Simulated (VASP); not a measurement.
Wanted: the native input for a VASP 6.6.1 run.

```
Task                   : single point
Functional             : PBE
Potentials or basis    : VASP PAW PBE potentials, release 64 (La, F)
Cutoff                 : 520 eV
k mesh                 : 6 × 6 × 6
Occupations            : gaussian, width 0.1 eV
Spin                   : no spin polarisation
Dipole correction      : no
Further INCAR settings : ALGO = Normal; EDIFF = 1e-06; NBANDS = 20
```

The structure of LaF2 lies in POSCAR:

```
LaF2
1.0
    1.7747938700      1.0246777200      5.5353497600
   -1.7747938700      1.0246777200      5.5353497600
    0.0000000000     -2.0493554400      5.5353497600
La F
1 2
Direct
    0.1538208900      0.1538208900      0.1538208900
    0.6666858100      0.6666858100      0.6666858100
    0.7681699700      0.7681699700      0.7681699700
```

One way to write it, as run:

INCAR

```
PREC = Accurate
ENCUT = 520
EDIFF = 1E-6
ISMEAR = 0
SIGMA = 0.1
LREAL = False
LASPH = True
NELM = 100
ALGO = Normal
ISIF = 2
LWAVE = False
LCHARG = False
GGA = PE
NBANDS = 20
```

KPOINTS

```
regular mesh
0
Gamma
  6 6 6
```

Potentials or basis: VASP PAW PBE potentials, release 64 (La, F).

Launch:

```sh
$ cat potpaw_PBE.64/La/POTCAR potpaw_PBE.64/F/POTCAR > POTCAR
$ mpirun -np 1 vasp_std > vasp.out
```

Results of the run:

```
Pressure      : 21.1 GPa
Largest force : 9.410 eV/Å
```

Caveat: an odd number of electrons without spin polarisation forces a metal; a magnetic or distorted state may lie lower.

Run time: 2.1 min on 1 thread of AMD EPYC 7R13 Processor (Zen 3) (shared host), peak memory 0.32 GiB.
